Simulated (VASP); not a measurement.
Set up this calculation in VASP 6.6.1, as the native input.

* Task: electric field gradients
* Functional: PBE
* Potentials or basis: VASP PAW PBE potentials, release 64 (Pd)
* Cutoff: 520 eV
* k mesh: 13 × 13 × 13
* Occupations: fermi-dirac, width 0.03 eV
* Spin: no spin polarisation
* Dipole correction: no
* Further INCAR settings: ALGO = Normal; EDIFF = 1e-08; NBANDS = 11

The structure of Pd lies in POSCAR:

```
Pd
1.0
    2.6302256987      0.0000000000      0.0000000000
    0.0000000000      2.6302256987      0.0000000000
    0.0000000000      0.0000000000      2.6302256987
Pd
1
Direct
    0.0000000000      0.0000000000      0.0000000000
```

This cell differs from its parent crystal: volume scaled by 1.02.

These files were run (other wordings do the same):

INCAR

```
PREC = Accurate
ENCUT = 520
EDIFF = 1E-8
ISMEAR = -1
SIGMA = 0.03
LREAL = False
LASPH = True
NELM = 60
ALGO = Normal
ISIF = 2
LWAVE = False
LCHARG = False
GGA = PE
LEFG = True
NBANDS = 11
```

KPOINTS

```
regular mesh
0
Gamma
  13 13 13
```

Potentials or basis: VASP PAW PBE potentials, release 64 (Pd).

The run is started by

```sh
$ cat potpaw_PBE.64/Pd/POTCAR > POTCAR
$ mpirun -np 1 vasp_std > vasp.out
```

It gave:

| Item | Value |
| --- | --- |
| Pressure | -2.6 GPa |
| Band gap on the k mesh | zero (band 5 reaches 7.91 eV, above the bottom of band 6 at 6.30 eV) |

Caveat: without QUAD_EFG the Cq values of the log hold for a quadrupole moment of 1 mb, not for the nuclei.

It took 23 s on 1 thread of Intel Xeon 8259CL, with other jobs on the host, peak memory 0.13 GiB.
